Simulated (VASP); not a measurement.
# GaAs in VASP: a series of runs

The runs below take GaAs through single point, with PBEsol.

Everything below comes from runs of VASP 6.6.1. Logs are shortened: lines on timing, memory, paths and dates and some standing lists are left out, and cuts for length are marked.

### Step 1. The cell of the first run

It takes space group I-4m2 (No. 119, tetragonal). The conventional cell has a = 4.001 Å, b = 4.001 Å, c = 5.630 Å, α = 90.00°, β = 90.00°, γ = 90.00°. Ga (site symmetry -4m2) has 4 As at 2.45 Å within 3.2 Å. Within 3.2 Å of As (site symmetry -4m2) lie 4 Ga at 2.45 Å.

### Step 2. Single point, PBEsol, non-collinear spin, zero start, spin-orbit coupling (z stretched by -0.5 %, x and y held)

File INCAR:

```
ALGO = Normal
EDIFF = 1E-7
ENCUT = 520
GGA = PS
GGA_COMPAT = F
ISIF = 2
ISMEAR = -1
LASPH = T
LCHARG = F
LNONCOLLINEAR = T
LORBIT = 11
LORBMOM = T
LREAL = F
LSORBIT = T
LWAVE = F
MAGMOM = 0 0 0 0 0 0
NBANDS = 30
NELM = 150
PREC = Accurate
SIGMA = 0.01
```

File KPOINTS:

```
k-points
0
Gamma
  8 8 8
```

File POSCAR:

```
GaAs
1.0
    0.0000000000      2.8290523326      2.8149070710
    2.8290523326      0.0000000000      2.8149070710
    2.8290523326      2.8290523326      0.0000000000
Ga As
1 1
Direct
    0.0000000000      0.0000000000      0.0000000000
    0.7500000000      0.7500000000      0.7500000000
```

Potentials or basis: VASP PAW PBE potentials, release 64 (Ga_d, As).

Started as:

```sh
> cat potpaw_PBE.64/Ga_d/POTCAR potpaw_PBE.64/As/POTCAR > POTCAR
> mpirun -np 1 vasp_ncl > vasp.out
```

OUTCAR:

```text
EDIFF = 1E-7
   ENCUT = 520
   GGA = PS
   ISIF = 2
   ISMEAR = -1
   LASPH = T
   LNONCOLLINEAR = T
   LORBIT = 11
   LREAL = F
   LSORBIT = T
   NELM = 150
   PREC = Accurate

 ion  position               nearest neighbor table
   1  0.000  0.000  0.000-   2 2.45   2 2.45   2 2.45   2 2.45
   2  0.750  0.750  0.750-   1 2.45   1 2.45   1 2.45   1 2.45

  LATTYP: Found a body centered tetragonal cell.
 ALAT       =     4.0008841774
 C/A-ratio  =     1.4071424946

  Lattice vectors:

 A1 = (   0.0000000000,  -2.8290523326,  -2.8149070710)
 A2 = (   0.0000000000,   2.8290523326,  -2.8149070710)
 A3 = (   2.8290523326,   0.0000000000,   2.8149070710)

Analysis of symmetry for initial positions (statically):
=====================================================================
 Subroutine PRICEL returns:
 Original cell was already a primitive cell.

 Routine SETGRP: Setting up the symmetry group for a
 body centered tetragonal supercell.

 Subroutine GETGRP returns: Found  8 space group operations
 (whereof  8 operations were pure point group operations)
 out of a pool of 16 trial point group operations.

The static configuration has the point symmetry D_2d.

Analysis of symmetry for dynamics (positions and initial velocities):
=====================================================================
 Subroutine PRICEL returns:
 Original cell was already a primitive cell.

 Routine SETGRP: Setting up the symmetry group for a
 body centered tetragonal supercell.

 Subroutine GETGRP returns: Found  8 space group operations
 (whereof  8 operations were pure point group operations)
 out of a pool of 16 trial point group operations.

The dynamic configuration has the point symmetry D_2d.

Analysis of structural, dynamic, and magnetic symmetry:
=====================================================================
 Subroutine PRICEL returns:
 Original cell was already a primitive cell.

 Routine SETGRP: Setting up the symmetry group for a
 body centered tetragonal supercell.

 Subroutine GETGRP returns: Found  8 space group operations
 (whereof  8 operations were pure point group operations)
 out of a pool of 16 trial point group operations.

The overall configuration has the point symmetry D_2d.

 Subroutine INISYM returns: Found  8 space group operations
 (whereof  8 operations are pure point group operations),
 and found     1 'primitive' translations

----------------------------------------------------------------------------------------

                                     Primitive cell

  volume of cell :      45.0584

  direct lattice vectors                    reciprocal lattice vectors
     0.000000000  2.829052333  2.814907071    -0.176737628  0.176737628  0.177625757
     2.829052333  0.000000000  2.814907071     0.176737628 -0.176737628  0.177625757
     2.829052333  2.829052333  0.000000000     0.176737628  0.176737628 -0.177625757

  length of vectors
     3.990894501  3.990894501  4.000884177     0.306632171  0.306632171  0.306632171

  position of ions in fractional coordinates (direct lattice)
     0.000000000  0.000000000  0.000000000
     0.750000000  0.750000000  0.750000000

  ion indices of the primitive-cell ions
   primitive index   ion index
                 1           1
                 2           2

----------------------------------------------------------------------------------------

 KPOINTS: k-points

Automatic generation of k-mesh.
 Grid dimensions read from file:
 generate k-points for:    8    8    8

 Generating k-lattice:

  Cartesian coordinates                     Fractional coordinates (reciprocal lattice)
    -0.022092204  0.022092204  0.022203220     0.125000000  0.000000000  0.000000000
     0.022092204 -0.022092204  0.022203220     0.000000000  0.125000000  0.000000000
[... 98 lines left out ...]

 number of electron      17.9999997 magnetization      -0.0000000      0.0000000      0.0000000

 Free energy of the ion-electron system (eV)
  ---------------------------------------------------
  ext. energy  EPLUGINS =         0.00000000
  ---------------------------------------------------
  free energy    TOTEN  =        -9.10467878 eV

  energy without entropy =       -9.10467878  energy(sigma->0) =       -9.10467878

 E-fermi :   4.1270     XC(G=0):  -9.7841

 val. band max:        3.9502224713   @ k =   0.0000   0.0000   0.0000
 cond. band min:       4.3069548140   @ k =   0.0000   0.0000   0.0000
 fundamental gap:      0.3567323427
 Fermi energy:         4.1269768442

 k-point     1 :       0.0000    0.0000    0.0000
  band No.  band energies     occupation
      1     -11.1948      1.00000
      2     -11.1948      1.00000
      3     -11.1940      1.00000
      4     -11.1940      1.00000
      5     -10.7709      1.00000
      6     -10.7709      1.00000
[... 781 lines left out ...]
     29      15.8144      0.00000
     30      15.8162      0.00000

 [... further k-points ...]

------------------------ aborting loop because EDIFF is reached ----------------------------------------

  FORCE on cell =-STRESS in cart. coord.  units (eV):
  Direction    XX          YY          ZZ          XY          YZ          ZX
  --------------------------------------------------------------------------------------
  -------------------------------------------------------------------------------------
  Total        0.1160391      0.1160391      0.2008997      0.0000000      0.0000000     -0.0000000
  in kB        4.1260923      4.1260923      7.1435443      0.0000000      0.0000000     -0.0000000
  external PRESSURE =       5.1319096 kB  Pullay stress =       0.0000000 kB

 VOLUME and BASIS-vectors are now :
 -----------------------------------------------------------------------------
  energy-cutoff  :      520.00
  volume of cell :       45.06
      direct lattice vectors                 reciprocal lattice vectors
     0.000000000  2.829052333  2.814907071    -0.176737628  0.176737628  0.177625757
     2.829052333  0.000000000  2.814907071     0.176737628 -0.176737628  0.177625757
     2.829052333  2.829052333  0.000000000     0.176737628  0.176737628 -0.177625757

 POSITION                                       TOTAL-FORCE (eV/Angst)
 -----------------------------------------------------------------------------------
      0.00000      0.00000      0.00000        -0.000000     -0.000000      0.000000
      4.24358      4.24358      4.22236         0.000000      0.000000     -0.000000
 -----------------------------------------------------------------------------------
    total drift:                               -0.000000     -0.000000      0.000000

  FREE ENERGIE OF THE ION-ELECTRON SYSTEM (eV)
  ---------------------------------------------------
  free  energy   TOTEN  =        -9.1046787789 eV

  energy  without entropy=       -9.1046787789  energy(sigma->0) =       -9.10467878

 orbital moment (x)

 # of ion     p       d       tot
 ----------------------------------------
  1         0.000   0.000   0.000
  2        -0.000  -0.000  -0.000
 ----------------------------------------
           -0.000   0.000   0.000

 orbital moment (y)

 # of ion     p       d       tot
 ----------------------------------------
  1         0.000   0.000   0.000
  2        -0.000  -0.000  -0.000
 ----------------------------------------
           -0.000   0.000  -0.000

 orbital moment (z)

 # of ion     p       d       tot
 ----------------------------------------
  1         0.000  -0.000  -0.000
  2         0.000  -0.000  -0.000
 ----------------------------------------
            0.000  -0.000  -0.000

 Spin-Orbit-Coupling matrix elements

 Ion:    1  E_soc:     -0.0120361
 l=   1
     0.0000000    -0.0011685    -0.0011678
    -0.0011685     0.0000000    -0.0011685
    -0.0011678    -0.0011685     0.0000000
 l=   2
     0.0000000    -0.0001668     0.0000000    -0.0001668    -0.0006709
    -0.0001668     0.0000000    -0.0005033    -0.0001668    -0.0001678
     0.0000000    -0.0005033     0.0000000    -0.0005033     0.0000000
    -0.0001668    -0.0001668    -0.0005033     0.0000000    -0.0001678
    -0.0006709    -0.0001678     0.0000000    -0.0001678     0.0000000
 l=   3
     0.0000000     0.0000000     0.0000000     0.0000000     0.0000000     0.0000000     0.0000000
     0.0000000     0.0000000     0.0000000     0.0000000     0.0000000     0.0000000     0.0000000
     0.0000000     0.0000000     0.0000000     0.0000000     0.0000000     0.0000000     0.0000000
     0.0000000     0.0000000     0.0000000     0.0000000     0.0000000     0.0000000     0.0000000
     0.0000000     0.0000000     0.0000000     0.0000000     0.0000000     0.0000000     0.0000000
     0.0000000     0.0000000     0.0000000     0.0000000     0.0000000     0.0000000     0.0000000
     0.0000000     0.0000000     0.0000000     0.0000000     0.0000000     0.0000000     0.0000000

 Ion:    2  E_soc:     -0.0240126
 l=   1
     0.0000000    -0.0039970    -0.0039896
    -0.0039970     0.0000000    -0.0039970
    -0.0039896    -0.0039970     0.0000000
 l=   2
     0.0000000    -0.0000036     0.0000000    -0.0000036    -0.0000039
    -0.0000036     0.0000000    -0.0000029    -0.0000036    -0.0000010
     0.0000000    -0.0000029     0.0000000    -0.0000029     0.0000000
    -0.0000036    -0.0000036    -0.0000029     0.0000000    -0.0000010
    -0.0000039    -0.0000010     0.0000000    -0.0000010     0.0000000
 l=   3
     0.0000000     0.0000000     0.0000000     0.0000000     0.0000000     0.0000000     0.0000000
     0.0000000     0.0000000     0.0000000     0.0000000     0.0000000     0.0000000     0.0000000
     0.0000000     0.0000000     0.0000000     0.0000000     0.0000000     0.0000000     0.0000000
     0.0000000     0.0000000     0.0000000     0.0000000     0.0000000     0.0000000     0.0000000
     0.0000000     0.0000000     0.0000000     0.0000000     0.0000000     0.0000000     0.0000000
     0.0000000     0.0000000     0.0000000     0.0000000     0.0000000     0.0000000     0.0000000
     0.0000000     0.0000000     0.0000000     0.0000000     0.0000000     0.0000000     0.0000000

 total charge

# of ion       s       p       d       tot
------------------------------------------
    1        0.883   0.806   9.995  11.684
    2        1.211   1.593   0.032   2.836
--------------------------------------------------
tot          2.094   2.399  10.026  14.520

 magnetization (x)

# of ion       s       p       d       tot
------------------------------------------
    1        0.000  -0.000  -0.000   0.000
    2       -0.000   0.000  -0.000   0.000
--------------------------------------------------
tot          0.000   0.000  -0.000   0.000

 magnetization (y)

# of ion       s       p       d       tot
------------------------------------------
    1       -0.000   0.000   0.000  -0.000
    2        0.000   0.000   0.000   0.000
--------------------------------------------------
tot         -0.000   0.000   0.000  -0.000

 magnetization (z)

# of ion       s       p       d       tot
------------------------------------------
    1        0.000  -0.000   0.000   0.000
    2        0.000   0.000   0.000   0.000
--------------------------------------------------
tot          0.000  -0.000   0.000   0.000
```

Run time: 4.6 min. Hardware: 1 thread of Intel Xeon 6975P-C (Granite Rapids), shared host; peak memory 0.39 GiB.

Results:

| Item | Value |
| --- | --- |
| Free energy | -9.1047 eV |
| Pressure | 0.5 GPa |
| Net moment | 0.00 μB per cell |
| Valence electrons inside the program's atomic spheres | Ga 11.68; As 2.84 |

Moments on the atoms (μB; x, y, z):
```
Ga  0.00 0.00 0.00
As  0.00 0.00 0.00
```

Caveat: the cell differs from its parent crystal (z stretched by -0.5 %, x and y held); the PAW data sets were made with another functional, which shifts forces and pressure a little.

### Step 3. Single point, PBEsol, non-collinear spin, zero start, spin-orbit coupling (z stretched by +0.5 %, x and y held)

File INCAR:

```
SYSTEM = GaAs
ALGO     = Normal         ! electronic algorithm
EDIFF    = 1E-6           ! SCF threshold, eV
ENCUT    = 520            ! plane-wave cutoff, eV
GGA      = PS             ! functional
GGA_COMPAT= .FALSE.      
ISIF     = 2              ! what is computed and relaxed
ISMEAR   = -1             ! smearing method
LASPH    = .TRUE.         ! aspherical terms in the spheres
LCHARG   = .FALSE.        ! write CHGCAR
LORBIT   = 11             ! projections on sites
LORBMOM  = .TRUE.       
LREAL    = .FALSE.        ! projectors in reciprocal space
LSORBIT  = .TRUE.         ! spin-orbit coupling
LWAVE    = .FALSE.        ! write WAVECAR
MAGMOM   = 0 0 0 0 0 0    ! initial moments
NBANDS   = 30             ! bands
NELM     = 150            ! most SCF steps
PREC     = Accurate       ! precision mode
SIGMA    = 0.01           ! smearing width, eV
```

File KPOINTS:

```
k-points
0
G
  8 8 8
  0 0 0
```

File POSCAR:

```
GaAs
1.0
    0.0000000000      2.8290523326      2.8431975943
    2.8290523326      0.0000000000      2.8431975943
    2.8290523326      2.8290523326      0.0000000000
Ga As
1 1
Direct
    0.0000000000      0.0000000000      0.0000000000
    0.7500000000      0.7500000000      0.7500000000
```

Potentials or basis: VASP PAW PBE potentials, release 64 (Ga_d, As).

Started as:

```sh
> cat potpaw_PBE.64/Ga_d/POTCAR potpaw_PBE.64/As/POTCAR > POTCAR
> mpirun -np 1 vasp_ncl > vasp.out
```

Run time: 4.6 min. Hardware: 1 thread of Intel Xeon 6975P-C (Granite Rapids), shared host; peak memory 0.39 GiB.

It converged, with:

* Free energy: -9.1052 eV
* Pressure: -0.2 GPa
* Net moment: 0.00 μB per cell
* Valence electrons inside the program's atomic spheres: Ga 11.67; As 2.83

Stress tensor (GPa, compression positive):
```
-0.09  0.00  0.00
 0.00 -0.09  0.00
 0.00  0.00 -0.39
```

Moments on the atoms (μB; x, y, z):
```
Ga  0.00 0.00 0.00
As  0.00 0.00 0.00
```

Caveat: the cell differs from its parent crystal (z stretched by +0.5 %, x and y held); the PAW data sets were made with another functional, which shifts forces and pressure a little.

(Continued in part 2 of 2.)
